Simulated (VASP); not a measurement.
# Rb (Pm-3m) in VASP: relaxation of cell and atoms with PBEsol

Aim: the relaxation of cell and atoms of Rb with PBEsol.

All numbers are computed with VASP 6.6.1; they aren't measurements. Logs are shortened: lines on timing, memory, paths and dates and some standing lists are left out, and cuts for length are marked.

### Step 1. The cell of the first run

Symmetry: Pm-3m, No. 221, cubic system. The conventional cell has a = 4.590 Å, b = 4.590 Å, c = 4.590 Å, α = 90.00°, β = 90.00°, γ = 90.00°.

This isn't the form of Rb at room conditions, which is bcc.

### Step 2. Relaxation of cell and atoms, PBEsol

Contents of INCAR:

```
SYSTEM = Rb
PREC = Accurate ; ENCUT = 500
EDIFF = 1E-7 ; ISMEAR = 1
SIGMA = 0.1 ; LREAL = .False.
LASPH = .True. ; NELM = 120
ALGO = Normal ; ISIF = 3
LWAVE = .False. ; LCHARG = .False.
GGA = PS ; IBRION = 2
NSW = 80 ; EDIFFG = -0.01
GGA_COMPAT = .False. ; NELMIN = 4
```

Contents of KPOINTS:

```
Automatic mesh
0
Gamma
  5 5 5
  0 0 0
```

Contents of POSCAR:

```
Rb
1.0
    4.5900000000      0.0000000000      0.0000000000
    0.0000000000      4.5900000000      0.0000000000
    0.0000000000      0.0000000000      4.5900000000
Rb
1
Direct
    0.0000000000      0.0000000000      0.0000000000
```

Potentials or basis: VASP PAW PBE potentials, release 64 (Rb_sv).

Run with:

```sh
$ cat potpaw_PBE.64/Rb_sv/POTCAR > POTCAR
$ mpirun -np 1 vasp_std > vasp.out
```

OUTCAR:

```text
SYSTEM = Rb
   PREC = Accurate
   ENCUT = 500
   EDIFF = 1E-7
   ISMEAR = 1
   LREAL = .False.
   LASPH = .True.
   NELM = 120
   ISIF = 3
   GGA = PS
   IBRION = 2
   NSW = 80
   EDIFFG = -0.01
   NELMIN = 4

 ion  position               nearest neighbor table
   1  0.000  0.000  0.000-

  LATTYP: Found a simple cubic cell.
 ALAT       =     4.5900000000

  Lattice vectors:

 A1 = (   4.5900000000,   0.0000000000,   0.0000000000)
 A2 = (   0.0000000000,   4.5900000000,   0.0000000000)
 A3 = (   0.0000000000,   0.0000000000,   4.5900000000)

Analysis of symmetry for initial positions (statically):
=====================================================================
 Subroutine PRICEL returns:
 Original cell was already a primitive cell.

 Routine SETGRP: Setting up the symmetry group for a
 simple cubic supercell.

 Subroutine GETGRP returns: Found 48 space group operations
 (whereof 48 operations were pure point group operations)
 out of a pool of 48 trial point group operations.

The static configuration has the point symmetry O_h .

Analysis of symmetry for dynamics (positions and initial velocities):
=====================================================================
 Subroutine PRICEL returns:
 Original cell was already a primitive cell.

 Routine SETGRP: Setting up the symmetry group for a
 simple cubic supercell.

 Subroutine GETGRP returns: Found 48 space group operations
 (whereof 48 operations were pure point group operations)
 out of a pool of 48 trial point group operations.

The dynamic configuration has the point symmetry O_h .

 Subroutine INISYM returns: Found 48 space group operations
 (whereof 48 operations are pure point group operations),
 and found     1 'primitive' translations

----------------------------------------------------------------------------------------

                                     Primitive cell

  volume of cell :      96.7026

  direct lattice vectors                    reciprocal lattice vectors
     4.590000000  0.000000000  0.000000000     0.217864924  0.000000000  0.000000000
     0.000000000  4.590000000  0.000000000     0.000000000  0.217864924  0.000000000
     0.000000000  0.000000000  4.590000000     0.000000000  0.000000000  0.217864924

  length of vectors
     4.590000000  4.590000000  4.590000000     0.217864924  0.217864924  0.217864924

  position of ions in fractional coordinates (direct lattice)
     0.000000000  0.000000000  0.000000000

  ion indices of the primitive-cell ions
   primitive index   ion index
                 1           1

----------------------------------------------------------------------------------------

 KPOINTS: Automatic mesh

Automatic generation of k-mesh.
 Grid dimensions read from file:
 generate k-points for:    5    5    5

 Generating k-lattice:

  Cartesian coordinates                     Fractional coordinates (reciprocal lattice)
     0.043572985  0.000000000  0.000000000     0.200000000  0.000000000  0.000000000
     0.000000000  0.043572985  0.000000000     0.000000000  0.200000000  0.000000000
     0.000000000  0.000000000  0.043572985     0.000000000  0.000000000  0.200000000

  Length of vectors
     0.043572985  0.043572985  0.043572985

  Shift w.r.t. Gamma in fractional coordinates (k-lattice)
     0.000000000  0.000000000  0.000000000

 Subroutine IBZKPT returns following result:
 ===========================================

 Found     10 irreducible k-points:

 Following reciprocal coordinates:
            Coordinates               Weight
  0.000000  0.000000  0.000000      1.000000
  0.200000  0.000000  0.000000      6.000000
  0.400000  0.000000  0.000000      6.000000
  0.200000  0.200000  0.000000     12.000000
  0.400000  0.200000  0.000000     24.000000
  0.400000  0.400000  0.000000     12.000000
  0.200000  0.200000  0.200000      8.000000
  0.400000  0.200000  0.200000     24.000000
  0.400000  0.400000  0.200000     24.000000
  0.400000  0.400000  0.400000      8.000000
   k-points           NKPTS =     10   k-points in BZ     NKDIM =     10   number of bands    NBANDS=      8
   number of dos      NEDOS =    301   number of ions     NIONS =      1
   total plane-waves  NPLWV =  46656
   dimension x,y,z NGX =    36 NGY =   36 NGZ =   36
   dimension x,y,z NGXF=    72 NGYF=   72 NGZF=   72
   ions per type =               1
   NGX,Y,Z   is equivalent  to a cutoff of  13.04, 13.04, 13.04 a.u.
   NGXF,Y,Z  is equivalent  to a cutoff of  26.08, 26.08, 26.08 a.u.
 SYSTEM =  Rb
   PREC   = accura    normal or accurate (medium, high low for compatibility)
   ISTART =      0    job   : 0-new  1-cont  2-samecut
   ICHARG =      2    charge: 1-file 2-atom 10-const
   ISPIN  =      1    spin polarized calculation?
   LNONCOLLINEAR =      F non collinear calculations
   LSORBIT =      F    spin-orbit coupling
   LASPH  =      T    aspherical Exc in radial PAW
   ENCUT  =  500.0 eV  36.75 Ry    6.06 a.u.   8.37  8.37  8.37*2*pi/ulx,y,z
   NELM   =    120;   NELMIN=  4; NELMDL= -5     # of ELM steps
   EDIFF  = 0.1E-06   stopping-criterion for ELM
   LREAL  =      F    real-space projection
   EDIFFG = -.1E-01   stopping-criterion for IOM
   NSW    =     80    number of steps for IOM
   IBRION =      2    ionic relax: 0-MD 1-quasi-New 2-CG
   NFREE  =      1    steps in history (QN), initial steepest desc. (CG)
   ISIF   =      3    stress and relaxation
   ISYM   =      2    0-nonsym 1-usesym 2-fastsym
   POTIM  = 0.5000    time-step for ionic-motion
   TEBEG  =    0.0;   TEEND  =   0.0 temperature during run
   PSTRESS=    0.0 pullay stress
   NELECT =       9.0000    total number of electrons
   NUPDOWN=      -1.0000    fix difference up-down
   EMIN   =  10.00;   EMAX   =-10.00  energy-range for DOS
   EFERMI =   0.00;   METHOD = LEGACY
   ISMEAR =     1;   SIGMA  =   0.10  broadening in eV -4-tet -1-fermi 0-gaus
   EFERMI_NEDOS =   21; number of points for ismear=-14 and -15
   IALGO  =     38    algorithm
   IMIX   =      4    mixing-type and parameters
     AMIX     =   0.40;   BMIX     =  1.00
     AMIX_MAG =   1.60;   BMIX_MAG =  1.00
  volume/ion in A,a.u.               =      96.70       652.58
  Fermi-wavevector in a.u.,A,eV,Ry     =   0.741896  1.401980  7.488777  0.550410
  Thomas-Fermi vector in A             =   1.836646
   LORBIT       =      0    0 simple, 1 ext, 2 COOP (PROOUT), +10 PAW based schemes
   GGA     = PS    functional components
   LHFCALC =     F    Hartree Fock is set to
   AEXX    =    0.0000 exact exchange contribution
   IVDW    =     0    specifies the selected vdW correction
   LEPSILON=     F    determine dielectric tensor
   LRPA    =     F    only Hartree local field effects (RPA)
 conjugate gradient relaxation of ions
 non-spin polarized calculation
 Methfessel and Paxton  Order N= 1 SIGMA  =   0.10
  energy-cutoff  :      500.00
  volume of cell :       96.70
 maximum number of plane-waves:      2517
 NGX is ok and might be reduce to    36

--------------------------------------- Ionic step        1  -------------------------------------------

 number of electron       9.0000000 magnetization

 Free energy of the ion-electron system (eV)
  ---------------------------------------------------
  ext. energy  EPLUGINS =         0.00000000
  ---------------------------------------------------
  free energy    TOTEN  =        -0.91089791 eV

  energy without entropy =       -0.90726603  energy(sigma->0) =       -0.90968729

------------------------ aborting loop because EDIFF is reached ----------------------------------------

  FORCE on cell =-STRESS in cart. coord.  units (eV):
  Direction    XX          YY          ZZ          XY          YZ          ZX
  --------------------------------------------------------------------------------------
  -------------------------------------------------------------------------------------
  Total       -0.0363394     -0.0363394     -0.0363394      0.0000000     -0.0000000     -0.0000000
  in kB       -0.6020741     -0.6020741     -0.6020741      0.0000000     -0.0000000     -0.0000000
  external PRESSURE =      -0.6020741 kB  Pullay stress =       0.0000000 kB

 VOLUME and BASIS-vectors are now :
 -----------------------------------------------------------------------------
  energy-cutoff  :      500.00
  volume of cell :       96.70
      direct lattice vectors                 reciprocal lattice vectors
     4.590000000  0.000000000  0.000000000     0.217864924  0.000000000  0.000000000
     0.000000000  4.590000000  0.000000000     0.000000000  0.217864924  0.000000000
     0.000000000  0.000000000  4.590000000     0.000000000  0.000000000  0.217864924
[... 106 lines left out ...]
 POSITION                                       TOTAL-FORCE (eV/Angst)
 -----------------------------------------------------------------------------------
      0.00000      0.00000      0.00000        -0.000000     -0.000000      0.000000
 -----------------------------------------------------------------------------------
    total drift:                                0.000000      0.000000     -0.000000

  FREE ENERGIE OF THE ION-ELECTRON SYSTEM (eV)
  ---------------------------------------------------
  free  energy   TOTEN  =        -0.9113754494 eV

  energy  without entropy=       -0.9077307977  energy(sigma->0) =       -0.91016057

--------------------------------------- Ionic step        5  -------------------------------------------

 number of electron       9.0000000 magnetization

 Free energy of the ion-electron system (eV)
  ---------------------------------------------------
  ext. energy  EPLUGINS =         0.00000000
  ---------------------------------------------------
  free energy    TOTEN  =        -0.91141648 eV

  energy without entropy =       -0.90777445  energy(sigma->0) =       -0.91020247

 E-fermi :  -0.1278     XC(G=0):  -5.4304

 val. band max:       -0.3970958405   @ k =   0.4000   0.2000   0.0000
 cond. band min:      -0.0936790468   @ k =   0.4000   0.2000   0.2000
 fundamental gap:      0.3034167937
 Fermi energy:        -0.1278486663

 k-point     1 :       0.0000    0.0000    0.0000
  band No.  band energies     occupation
      1     -29.1228      2.00000
      2     -13.1530      2.00000
      3     -13.1530      2.00000
      4     -13.1530      2.00000
      5      -2.0386      2.00000
      6       2.2188      0.00000
      7       2.2188      0.00000
      8       5.7512      0.00000

 k-point     2 :       0.2000    0.0000    0.0000
  band No.  band energies     occupation
      1     -29.1209      2.00000
      2     -13.2018      2.00000
      3     -13.1489      2.00000
      4     -13.1489      2.00000
      5      -1.6814      2.00000
      6       1.9461      0.00000
      7       2.3883      0.00000
      8       4.7443      0.00000
[... 108 lines left out ...]
 POSITION                                       TOTAL-FORCE (eV/Angst)
 -----------------------------------------------------------------------------------
      0.00000      0.00000      0.00000        -0.000000     -0.000000      0.000000
 -----------------------------------------------------------------------------------
    total drift:                                0.000000      0.000000     -0.000000

  FREE ENERGIE OF THE ION-ELECTRON SYSTEM (eV)
  ---------------------------------------------------
  free  energy   TOTEN  =        -0.9114164794 eV

  energy  without entropy=       -0.9077744515  energy(sigma->0) =       -0.91020247

 reached required accuracy - stopping structural energy minimisation
```

It took 32 s on 1 thread of Intel Xeon 8481C, shared host; peak memory 0.2 GiB.

What came out:

* Free energy: -0.9114 eV
* Relaxed volume: 94.08 Å³/atom
* Relaxed cell: a = 4.548 Å, b = 4.548 Å, c = 4.548 Å, α = 90.00°, β = 90.00°, γ = 90.00°
* Space group after relaxing (to 0.1 Å): Pm-3m (No. 221)
* Energy gained by relaxing: 0.5 meV/atom
* Ionic steps: 5
* Pressure after relaxing: 0.0 GPa
* Band gap on the k mesh: zero (an odd number of electrons rules out a gap without spin polarisation)

Step by step:
```csv
step,energy change (eV),largest force (eV/Å),pressure (GPa),volume (Å³)
1,0.0000,0.0000,-0.06,96.70
2,-0.0002,0.0000,-0.05,96.19
3,-0.0004,0.0000,-0.03,95.23
4,-0.0005,0.0000,0.02,93.33
5,-0.0005,0.0000,0.00,94.08
```

Final structure:
```yaml
crystal:
  lattice:
    - [4.54809, 0.00000, 0.00000]
    - [0.00000, 4.54809, 0.00000]
    - [0.00000, 0.00000, 4.54809]
  atoms:
    - { symbol: Rb, position: [0.00000, 0.00000, 0.00000] }
```

Caveat: the PAW data sets were made with another functional, which shifts forces and pressure a little.

The gap in the log of VASP goes by the Fermi energy; the results here count the filled bands.